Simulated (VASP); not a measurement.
# Au (Fm-3m) in VASP: relaxation of volume and atoms at fixed shape with LDA

Aim: the relaxation of volume and atoms at fixed shape of Au with LDA.

Program: VASP 6.6.1. These are calculated values, not measurements. Logs are shortened: lines on timing, memory, paths and dates and some standing lists are left out, and cuts for length are marked.

## Step 1: The cell of the first run

Symmetry: Fm-3m, No. 225, cubic system. Conventional cell: a = 4.070 Å, b = 4.070 Å, c = 4.070 Å, α = 90.00°, β = 90.00°, γ = 90.00°. Within 3.8 Å of Au (site symmetry m-3m) lie 12 Au at 2.88 Å.

## Step 2: Relaxation of volume and atoms at fixed shape, LDA

Input file INCAR:

```
PREC = Accurate
ENCUT = 500
EDIFF = 1E-7
ISMEAR = 0
SIGMA = 0.1
LREAL = False
LASPH = True
NELM = 120
ALGO = Normal
ISIF = 8
LWAVE = False
LCHARG = False
IBRION = 2
NSW = 60
EDIFFG = -0.02
GGA_COMPAT = False
NELMIN = 4
```

Input file KPOINTS:

```
regular mesh
0
Gamma
  6 6 6
```

Input file POSCAR:

```
Au
1.0
    4.0700000000      0.0000000000      0.0000000000
    0.0000000000      4.0700000000      0.0000000000
    0.0000000000      0.0000000000      4.0700000000
Au
4
Direct
    0.0000000000      0.0000000000      0.0000000000
    0.0000000000      0.5000000000      0.5000000000
    0.5000000000      0.0000000000      0.5000000000
    0.5000000000      0.5000000000      0.0000000000
```

Potentials or basis: VASP PAW LDA potentials, release 64 (Au).

Run with:

```console
$ cat potpaw_LDA.64/Au/POTCAR > POTCAR
$ mpirun -np 1 vasp_std > vasp.out
```

OUTCAR:

```text
PREC = Accurate
   ENCUT = 500
   EDIFF = 1E-7
   ISMEAR = 0
   LREAL = False
   LASPH = True
   NELM = 120
   ISIF = 8
   IBRION = 2
   NSW = 60
   EDIFFG = -0.02
   NELMIN = 4

 ion  position               nearest neighbor table
   1  0.000  0.000  0.000-   2 2.88   3 2.88   4 2.88   2 2.88   3 2.88   2 2.88   4 2.88   2 2.88
                             3 2.88   4 2.88   3 2.88   4 2.88
   2  0.000  0.500  0.500-   1 2.88   3 2.88   4 2.88   1 2.88   4 2.88   1 2.88   3 2.88   1 2.88
                             3 2.88   4 2.88   4 2.88   3 2.88
   3  0.500  0.000  0.500-   1 2.88   2 2.88   4 2.88   1 2.88   4 2.88   2 2.88   4 2.88   4 2.88
                             1 2.88   2 2.88   1 2.88   2 2.88
   4  0.500  0.500  0.000-   1 2.88   2 2.88   3 2.88   2 2.88   3 2.88   1 2.88   3 2.88   3 2.88
                             1 2.88   2 2.88   2 2.88   1 2.88

  LATTYP: Found a simple cubic cell.
 ALAT       =     4.0700000000

  Lattice vectors:

 A1 = (   4.0700000000,   0.0000000000,   0.0000000000)
 A2 = (   0.0000000000,   4.0700000000,   0.0000000000)
 A3 = (   0.0000000000,   0.0000000000,   4.0700000000)

Analysis of symmetry for initial positions (statically):
=====================================================================
 Subroutine PRICEL returns following result:

  LATTYP: Found a face centered cubic cell.
 ALAT       =     4.0700000000

  Lattice vectors:

 A1 = (   2.0350000000,  -2.0350000000,   0.0000000000)
 A2 = (   2.0350000000,   0.0000000000,   2.0350000000)
 A3 = (   0.0000000000,  -2.0350000000,   2.0350000000)

   4 primitive cells build up your supercell.

 Routine SETGRP: Setting up the symmetry group for a
 simple cubic supercell.

 Subroutine GETGRP returns: Found 48 space group operations
 (whereof 48 operations were pure point group operations)
 out of a pool of 48 trial point group operations.

The static configuration has the point symmetry O_h .

Analysis of symmetry for dynamics (positions and initial velocities):
=====================================================================
 Subroutine PRICEL returns following result:

  LATTYP: Found a face centered cubic cell.
 ALAT       =     4.0700000000

  Lattice vectors:

 A1 = (   2.0350000000,  -2.0350000000,   0.0000000000)
 A2 = (   2.0350000000,   0.0000000000,   2.0350000000)
 A3 = (   0.0000000000,  -2.0350000000,   2.0350000000)

   4 primitive cells build up your supercell.

 Routine SETGRP: Setting up the symmetry group for a
 simple cubic supercell.

 Subroutine GETGRP returns: Found 48 space group operations
[... 101 lines left out ...]
   NFREE  =      1    steps in history (QN), initial steepest desc. (CG)
   ISIF   =      8    stress and relaxation
   ISYM   =      2    0-nonsym 1-usesym 2-fastsym
   POTIM  = 0.5000    time-step for ionic-motion
   TEBEG  =    0.0;   TEEND  =   0.0 temperature during run
   PSTRESS=    0.0 pullay stress
   NELECT =      44.0000    total number of electrons
   NUPDOWN=      -1.0000    fix difference up-down
   EMIN   =  10.00;   EMAX   =-10.00  energy-range for DOS
   EFERMI =   0.00;   METHOD = LEGACY
   ISMEAR =     0;   SIGMA  =   0.10  broadening in eV -4-tet -1-fermi 0-gaus
   EFERMI_NEDOS =   21; number of points for ismear=-14 and -15
   IALGO  =     38    algorithm
   IMIX   =      4    mixing-type and parameters
     AMIX     =   0.40;   BMIX     =  1.00
     AMIX_MAG =   1.60;   BMIX_MAG =  1.00
  volume/ion in A,a.u.               =      16.85       113.74
  Fermi-wavevector in a.u.,A,eV,Ry     =   1.420032  2.683470 27.436005  2.016489
  Thomas-Fermi vector in A             =   2.540990
   LORBIT       =      0    0 simple, 1 ext, 2 COOP (PROOUT), +10 PAW based schemes
   GGA     = CA    functional components
   LHFCALC =     F    Hartree Fock is set to
   AEXX    =    0.0000 exact exchange contribution
   IVDW    =     0    specifies the selected vdW correction
   LEPSILON=     F    determine dielectric tensor
   LRPA    =     F    only Hartree local field effects (RPA)
 conjugate gradient relaxation of ions
 non-spin polarized calculation
 Gauss-broadening in eV      SIGMA  =   0.10
  energy-cutoff  :      500.00
  volume of cell :       67.42
 maximum number of plane-waves:      1743
 NGX is ok and might be reduce to    30

--------------------------------------- Ionic step        1  -------------------------------------------

 number of electron      43.9999985 magnetization

 Free energy of the ion-electron system (eV)
  ---------------------------------------------------
  ext. energy  EPLUGINS =         0.00000000
  ---------------------------------------------------
  free energy    TOTEN  =       -17.75421223 eV

  energy without entropy =      -17.74351301  energy(sigma->0) =      -17.74886262

------------------------ aborting loop because EDIFF is reached ----------------------------------------

  FORCE on cell =-STRESS in cart. coord.  units (eV):
  Direction    XX          YY          ZZ          XY          YZ          ZX
  --------------------------------------------------------------------------------------
  -------------------------------------------------------------------------------------
  Total       -1.0008577     -1.0008577     -1.0008577      0.0000000      0.0000000     -0.0000000
  in kB      -23.7848099    -23.7848099    -23.7848099      0.0000000      0.0000000     -0.0000000
  external PRESSURE =     -23.7848099 kB  Pullay stress =       0.0000000 kB
[... 25 lines left out ...]
--------------------------------------- Ionic step        2  -------------------------------------------

 number of electron      44.0000011 magnetization

 E-fermi :  10.1661     XC(G=0): -13.2589

 val. band max:       10.0544458693   @ k =   0.3333   0.3333   0.0000
 cond. band min:      10.2216192062   @ k =   0.3333   0.3333   0.1667
 fundamental gap:      0.1671733369
 Fermi energy:        10.1660813719

 k-point     1 :       0.0000    0.0000    0.0000
  band No.  band energies     occupation
      1      -0.3177      2.00000
      2       2.5613      2.00000
      3       2.5613      2.00000
      4       2.5613      2.00000
      5       2.8989      2.00000
      6       2.8989      2.00000
[... 606 lines left out ...]
--------------------------------------- Ionic step        3  -------------------------------------------

 number of electron      43.9999994 magnetization

 Free energy of the ion-electron system (eV)
  ---------------------------------------------------
  ext. energy  EPLUGINS =         0.00000000
  ---------------------------------------------------
  free energy    TOTEN  =       -17.76062145 eV

  energy without entropy =      -17.74982015  energy(sigma->0) =      -17.75522080

 E-fermi :   9.7235     XC(G=0): -13.1201

 val. band max:        9.6082729278   @ k =   0.3333   0.3333   0.0000
 cond. band min:       9.7797437133   @ k =   0.3333   0.3333   0.1667
 fundamental gap:      0.1714707856
 Fermi energy:         9.7235234325

 k-point     1 :       0.0000    0.0000    0.0000
  band No.  band energies     occupation
      1      -0.4768      2.00000
      2       2.3764      2.00000
      3       2.3764      2.00000
      4       2.3764      2.00000
      5       2.7008      2.00000
      6       2.7008      2.00000
[... 600 lines left out ...]
  FREE ENERGIE OF THE ION-ELECTRON SYSTEM (eV)
  ---------------------------------------------------
  free  energy   TOTEN  =       -17.7606214526 eV

  energy  without entropy=      -17.7498201524  energy(sigma->0) =      -17.75522080

 reached required accuracy - stopping structural energy minimisation
```

OSZICAR:

```text
N       E                     dE             d eps       ncg     rms          rms(c)
DAV:   1     0.288130894307E+03    0.28813E+03   -0.22702E+04  1048   0.159E+03
[... 24 lines left out ...]
DAV:   2    -0.177733648910E+02    0.25892E+00   -0.67294E-01  1044   0.644E+00    0.148E+00
DAV:   3    -0.177608067468E+02    0.12558E-01   -0.51098E-02  1046   0.160E+00    0.106E+00
DAV:   4    -0.177606586443E+02    0.14810E-03   -0.23191E-03  1048   0.285E-01    0.813E-02
DAV:   5    -0.177606188131E+02    0.39831E-04   -0.40278E-04  1066   0.152E-01    0.108E-02
DAV:   6    -0.177606207418E+02   -0.19286E-05   -0.10465E-05  1058   0.204E-02    0.449E-03
DAV:   7    -0.177606214534E+02   -0.71161E-06   -0.31149E-07   992   0.319E-03    0.896E-04
DAV:   8    -0.177606214526E+02    0.80945E-09   -0.40577E-08   524   0.156E-03
   3 F= -.17760621E+02 E0= -.17755221E+02  d E =-.640923E-02
```

CONTCAR:

```text
Au
   1.00000000000000
     4.0529194056603197    0.0000000000000000    0.0000000000000000
     0.0000000000000000    4.0529194056603197    0.0000000000000000
     0.0000000000000000    0.0000000000000000    4.0529194056603197
  Au
     4
Direct
     0.0000000000000000    0.0000000000000000    0.0000000000000000
     0.0000000000000000    0.5000000000000000    0.5000000000000000
     0.5000000000000000    0.0000000000000000    0.5000000000000000
     0.5000000000000000    0.5000000000000000    0.0000000000000000

  0.00000000E+00  0.00000000E+00  0.00000000E+00
  0.00000000E+00  0.00000000E+00  0.00000000E+00
  0.00000000E+00  0.00000000E+00  0.00000000E+00
  0.00000000E+00  0.00000000E+00  0.00000000E+00
```

It took 73 s on 1 thread of Intel Xeon 8481C, shared host; peak memory 0.16 GiB.

What came out:

| Property | Result |
| --- | --- |
| Free energy | -17.7606 eV |
| Relaxed volume | 16.64 Å³/atom |
| Relaxed cell | a = 4.053 Å, b = 4.053 Å, c = 4.053 Å, α = 90.00°, β = 90.00°, γ = 90.00° |
| Space group after relaxing (to 0.1 Å) | Fm-3m (No. 225) |
| Energy gained by relaxing | 1.6 meV/atom |
| Ionic steps | 3 |
| Pressure after relaxing | 0.0 GPa |
| Band gap on the k mesh | zero (bands 22 and 23 overlap by 2.26 eV) |

Step by step:
```tsv
step	energy change (eV)	largest force (eV/Å)	pressure (GPa)	volume (Å³)
1	0.0000	0.0000	-2.38	67.42
2	0.0170	0.0000	4.93	65.01
3	-0.0064	0.0000	-0.02	66.57
```

Final structure:
```
Au
1.0
     4.05292    0.00000    0.00000
     0.00000    4.05292    0.00000
     0.00000    0.00000    4.05292
Au
4
Direct
  0.00000 0.00000 0.00000
  0.00000 0.50000 0.50000
  0.50000 0.00000 0.50000
  0.50000 0.50000 0.00000
```

Caveat: spin-orbit coupling is left out, which moves the levels of the heavy elements.

The gap in the log of VASP goes by the Fermi energy; the results here count the filled bands.